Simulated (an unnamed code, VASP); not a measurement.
One calculation of CoSi2, two programs

```
Co Si
1.0
     3.72951    0.00000    0.00000
     0.00000    5.27433    0.00000
     0.00000    0.00000   25.18852
Co Si
7 14
Cartesian
  0.0000 0.0000 6.9959
  1.8648 2.6372 8.8757
  0.0000 0.0000 10.7223
  1.8648 2.6372 12.5943
  0.0000 0.0000 14.4663
  1.8648 2.6372 16.3128
  0.0000 0.0000 18.1926
  1.8648 1.3050 7.0623
  1.8648 3.9693 7.0623
  0.0000 3.9710 8.8479
  0.0000 1.3033 8.8479
  1.8648 1.3182 10.7316
  1.8648 3.9562 10.7316
  0.0000 3.9705 12.5943
  0.0000 1.3038 12.5943
  1.8648 1.3182 14.4569
  1.8648 3.9562 14.4569
  0.0000 3.9710 16.3406
  0.0000 1.3033 16.3406
  1.8648 1.3050 18.1262
  1.8648 3.9693 18.1262
```

Alike in both runs: functional LDA; k mesh 7 × 5 × 1; occupations methfessel-paxton of order 1, width 0.1 eV; no spin polarisation.

The unnamed code relaxed the structure, and its values are those at the end. VASP's run is a single point on that final structure, the one shown.

```csv
,VASP,unnamed code
version,VASP 6.6.1,unnamed code
potentials or method,"VASP PAW LDA potentials, release 64 (Co, Si)","scalar-relativistic, plane waves, PAW"
plane-wave cutoff (eV),520,420
valence electrons in the cell,119,175
```

```tsv
	VASP	unnamed code	unnamed code less VASP
gap on the k mesh at the Fermi level (eV)	none	none	-
rms of the force components (eV/Å)	0.026	0.022	-0.0035
```

The unnamed code warns that its potentials were made for another functional, while VASP's fit it. LDA's correlation is that of Perdew and Zunger in VASP and of Perdew and Wang (1992) in the unnamed code. A gap of «none» marks a metal or a gap that the smearing closes. VASP's potentials hold 119 valence electrons a cell and the unnamed code's 175, so a difference there can come from the potentials and not from the codes.

Run times:

- unnamed code: 51 s of wall time on 4 threads of an Intel Xeon Platinum 8488C (Sapphire Rapids), started by `dft run input.yaml --threads 4 --pin off --max-ram 12288MiB --backend cpu --events-out ev --progress --plain --runs-dir out`.

Each run was timed once on a shared host, so it is rough. The unnamed code's time covers its whole relaxation, of 3 steps. The unnamed code was a development build.
